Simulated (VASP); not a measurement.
# Ru (P6_3/mmc) in VASP: a series of runs

The runs below take Ru through single point, with PBE.

Program: VASP 6.6.1. These are calculated values, not measurements. Logs are shortened: lines on timing, memory, paths and dates and some standing lists are left out, and cuts for length are marked.

### 1 The cell of the first run

It takes space group P6_3/mmc (No. 194, hexagonal). The conventional cell has a = 2.706 Å, b = 2.706 Å, c = 4.282 Å, α = 90.00°, β = 90.00°, γ = 120.00°. Within 3.5 Å of Ru (site symmetry -6m2) lie 12 Ru at 2.65 to 2.71 Å.

### 2 Single point, PBE

File INCAR:

```
PREC     = Accurate       # precision mode
ENCUT    = 520            # plane-wave cutoff, eV
EDIFF    = 1E-6           # SCF threshold, eV
ISMEAR   = 0              # smearing method
SIGMA    = 0.1            # smearing width, eV
LREAL    = F              # projectors in reciprocal space
LASPH    = T              # aspherical terms in the spheres
NELM     = 100            # most SCF steps
ALGO     = Normal         # electronic algorithm
ISIF     = 2              # what is computed and relaxed
LWAVE    = F              # write WAVECAR
LCHARG   = T              # write CHGCAR
GGA      = PE             # functional
LELF     = T              # ELF
LVHAR    = T            
NBANDS   = 21             # bands
```

File KPOINTS:

```
Automatic mesh
0
Gamma
  9 9 4
```

File POSCAR:

```
Ru
1.0
    2.7058000000      0.0000000000      0.0000000000
   -1.3529000000      2.3432915376      0.0000000000
    0.0000000000      0.0000000000      4.2819000000
Ru
2
Direct
    0.3333333333      0.6666666667      0.2500000000
    0.6666666667      0.3333333333      0.7500000000
```

Potentials or basis: VASP PAW PBE potentials, release 64 (Ru_pv).

On the command line:

```sh
> cat potpaw_PBE.64/Ru_pv/POTCAR > POTCAR
> mpirun -np 1 vasp_std > vasp.out
```

OUTCAR:

```text
PREC = Accurate
   ENCUT = 520
   EDIFF = 1E-6
   ISMEAR = 0
   LREAL = F
   LASPH = T
   NELM = 100
   ISIF = 2
   GGA = PE

 ion  position               nearest neighbor table
   1  0.333  0.667  0.250-   2 2.65   2 2.65   2 2.65   2 2.65   2 2.65   2 2.65
   2  0.667  0.333  0.750-   1 2.65   1 2.65   1 2.65   1 2.65   1 2.65   1 2.65

  LATTYP: Found a hexagonal cell.
 ALAT       =     2.7058000000
 C/A-ratio  =     1.5824894671

  Lattice vectors:

 A1 = (   2.7058000000,   0.0000000000,   0.0000000000)
 A2 = (  -1.3529000000,   2.3432915376,   0.0000000000)
 A3 = (   0.0000000000,   0.0000000000,   4.2819000000)

Analysis of symmetry for initial positions (statically):
=====================================================================
 Subroutine PRICEL returns:
 Original cell was already a primitive cell.

 Routine SETGRP: Setting up the symmetry group for a
 hexagonal supercell.

 Subroutine GETGRP returns: Found 24 space group operations
 (whereof 12 operations were pure point group operations)
 out of a pool of 24 trial point group operations.

The static configuration has the point symmetry D_3d.
 The point group associated with its full space group is D_6h.

Analysis of symmetry for dynamics (positions and initial velocities):
=====================================================================
 Subroutine PRICEL returns:
 Original cell was already a primitive cell.

 Routine SETGRP: Setting up the symmetry group for a
 hexagonal supercell.

 Subroutine GETGRP returns: Found 24 space group operations
 (whereof 12 operations were pure point group operations)
 out of a pool of 24 trial point group operations.

The dynamic configuration has the point symmetry D_3d.
 The point group associated with its full space group is D_6h.

 Subroutine INISYM returns: Found 24 space group operations
 (whereof 12 operations are pure point group operations),
 and found     1 'primitive' translations

----------------------------------------------------------------------------------------

                                     Primitive cell

  volume of cell :      27.1493

  direct lattice vectors                    reciprocal lattice vectors
[... 75 lines left out ...]
   NGX,Y,Z   is equivalent  to a cutoff of  12.29, 12.29, 12.42 a.u.
   NGXF,Y,Z  is equivalent  to a cutoff of  24.58, 24.58, 24.85 a.u.
 SYSTEM =  unknown system
   PREC   = accura    normal or accurate (medium, high low for compatibility)
   ISTART =      0    job   : 0-new  1-cont  2-samecut
   ICHARG =      2    charge: 1-file 2-atom 10-const
   ISPIN  =      1    spin polarized calculation?
   LNONCOLLINEAR =      F non collinear calculations
   LSORBIT =      F    spin-orbit coupling
   LASPH  =      T    aspherical Exc in radial PAW
   ENCUT  =  520.0 eV  38.22 Ry    6.18 a.u.   5.03  5.03  7.96*2*pi/ulx,y,z
   NELM   =    100;   NELMIN=  2; NELMDL= -5     # of ELM steps
   EDIFF  = 0.1E-05   stopping-criterion for ELM
   LREAL  =      F    real-space projection
   EDIFFG = 0.1E-04   stopping-criterion for IOM
   NSW    =      0    number of steps for IOM
   IBRION =     -1    ionic relax: 0-MD 1-quasi-New 2-CG
   NFREE  =      0    steps in history (QN), initial steepest desc. (CG)
   ISIF   =      2    stress and relaxation
   ISYM   =      2    0-nonsym 1-usesym 2-fastsym
   POTIM  = 0.5000    time-step for ionic-motion
   TEBEG  =    0.0;   TEEND  =   0.0 temperature during run
   PSTRESS=    0.0 pullay stress
   NELECT =      28.0000    total number of electrons
   NUPDOWN=      -1.0000    fix difference up-down
   EMIN   =  10.00;   EMAX   =-10.00  energy-range for DOS
   EFERMI =   0.00;   METHOD = LEGACY
   ISMEAR =     0;   SIGMA  =   0.10  broadening in eV -4-tet -1-fermi 0-gaus
   EFERMI_NEDOS =   21; number of points for ismear=-14 and -15
   IALGO  =     38    algorithm
   IMIX   =      4    mixing-type and parameters
     AMIX     =   0.40;   BMIX     =  1.00
     AMIX_MAG =   1.60;   BMIX_MAG =  1.00
  volume/ion in A,a.u.               =      13.57        91.61
  Fermi-wavevector in a.u.,A,eV,Ry     =   1.654022  3.125649 37.222674  2.735789
  Thomas-Fermi vector in A             =   2.742361
   LORBIT       =      0    0 simple, 1 ext, 2 COOP (PROOUT), +10 PAW based schemes
   GGA     = PE    functional components
   LHFCALC =     F    Hartree Fock is set to
   AEXX    =    0.0000 exact exchange contribution
   IVDW    =     0    specifies the selected vdW correction
   LEPSILON=     F    determine dielectric tensor
   LRPA    =     F    only Hartree local field effects (RPA)
 non-spin polarized calculation
 Gauss-broadening in eV      SIGMA  =   0.10
  energy-cutoff  :      520.00
  volume of cell :       27.15
 maximum number of plane-waves:       742
 NGX is ok and might be reduce to    20

 number of electron      28.0000009 magnetization

 Free energy of the ion-electron system (eV)
  ---------------------------------------------------
  ext. energy  EPLUGINS =         0.00000000
  ---------------------------------------------------
  free energy    TOTEN  =       -18.45654973 eV

  energy without entropy =      -18.44546080  energy(sigma->0) =      -18.45100526

 E-fermi :  13.0169     XC(G=0): -14.1213

 val. band max:       13.0133943463   @ k =   0.3333   0.3333   0.2500
 cond. band min:      13.0358742457   @ k =   0.3333   0.0000   0.0000
 fundamental gap:      0.0224798994
 Fermi energy:        13.0168855507

 k-point     1 :       0.0000    0.0000    0.0000
  band No.  band energies     occupation
      1     -30.8177      2.00000
      2     -29.8706      2.00000
      3     -29.8706      2.00000
      4     -29.7004      2.00000
      5     -29.7004      2.00000
      6     -29.6744      2.00000
[... 565 lines left out ...]
     20      23.2557      0.00000
     21      23.2557      0.00000

 [... further k-points ...]
[... 5 lines left out ...]
  --------------------------------------------------------------------------------------
  -------------------------------------------------------------------------------------
  Total        0.9172395      0.9172395      0.4972728     -0.0000000     -0.0000000     -0.0000000
  in kB       54.1295995     54.1295995     29.3458551     -0.0000000     -0.0000000     -0.0000000
  external PRESSURE =      45.8683514 kB  Pullay stress =       0.0000000 kB

 VOLUME and BASIS-vectors are now :
 -----------------------------------------------------------------------------
  energy-cutoff  :      520.00
  volume of cell :       27.15
      direct lattice vectors                 reciprocal lattice vectors
     2.705800000  0.000000000  0.000000000     0.369576465  0.213375072  0.000000000
    -1.352900000  2.343291538  0.000000000     0.000000000  0.426750144  0.000000000
     0.000000000  0.000000000  4.281900000     0.000000000  0.000000000  0.233541185

 POSITION                                       TOTAL-FORCE (eV/Angst)
 -----------------------------------------------------------------------------------
     -0.00000      1.56219      1.07048        -0.000000      0.000000      0.000000
      1.35290      0.78110      3.21143         0.000000     -0.000000      0.000000
 -----------------------------------------------------------------------------------
    total drift:                               -0.000000      0.000000     -0.000000

  FREE ENERGIE OF THE ION-ELECTRON SYSTEM (eV)
  ---------------------------------------------------
  free  energy   TOTEN  =       -18.4565497298 eV

  energy  without entropy=      -18.4454607995  energy(sigma->0) =      -18.45100526
```

OSZICAR:

```text
N       E                     dE             d eps       ncg     rms          rms(c)
DAV:   1     0.286133777172E+03    0.28613E+03   -0.17553E+04  1520   0.149E+03
DAV:   2    -0.142163851853E+02   -0.30035E+03   -0.29148E+03  1552   0.445E+02
DAV:   3    -0.197748887205E+02   -0.55585E+01   -0.55348E+01  1777   0.679E+01
DAV:   4    -0.198150251246E+02   -0.40136E-01   -0.40081E-01  1894   0.559E+00
DAV:   5    -0.198155531984E+02   -0.52807E-03   -0.52558E-03  1690   0.567E-01    0.178E+01
DAV:   6    -0.185376725267E+02    0.12779E+01   -0.28321E+00  1732   0.167E+01    0.474E+00
DAV:   7    -0.184641675599E+02    0.73505E-01   -0.36470E-01  1712   0.457E+00    0.111E+00
DAV:   8    -0.184565647268E+02    0.76028E-02   -0.17245E-02  1685   0.110E+00    0.218E-01
DAV:   9    -0.184565418536E+02    0.22873E-04   -0.40708E-04  1692   0.205E-01    0.346E-02
DAV:  10    -0.184565513540E+02   -0.95004E-05   -0.30399E-05  1715   0.569E-02    0.131E-02
DAV:  11    -0.184565501086E+02    0.12454E-05   -0.67612E-06  1672   0.252E-02    0.185E-03
DAV:  12    -0.184565497298E+02    0.37876E-06   -0.98429E-08   956   0.355E-03
   1 F= -.18456550E+02 E0= -.18451005E+02  d E =-.110889E-01
```

Run time: 12 s. Hardware: 1 thread of Intel Xeon Platinum 8488C (Sapphire Rapids), shared host; peak memory 0.14 GiB.

What came out:

| Item | Value |
| --- | --- |
| Free energy | -18.4565 eV |
| Pressure | 4.6 GPa |
| Band gap on the k mesh | zero (bands 14 and 15 overlap by 3.04 eV) |

Caveat: the k points lie up to 0.37 Å⁻¹ apart, too coarse for converged energies and pressures of a metal.

[end of part 1 of 2]

The gap in the log of VASP goes by the Fermi energy; the results here count the filled bands.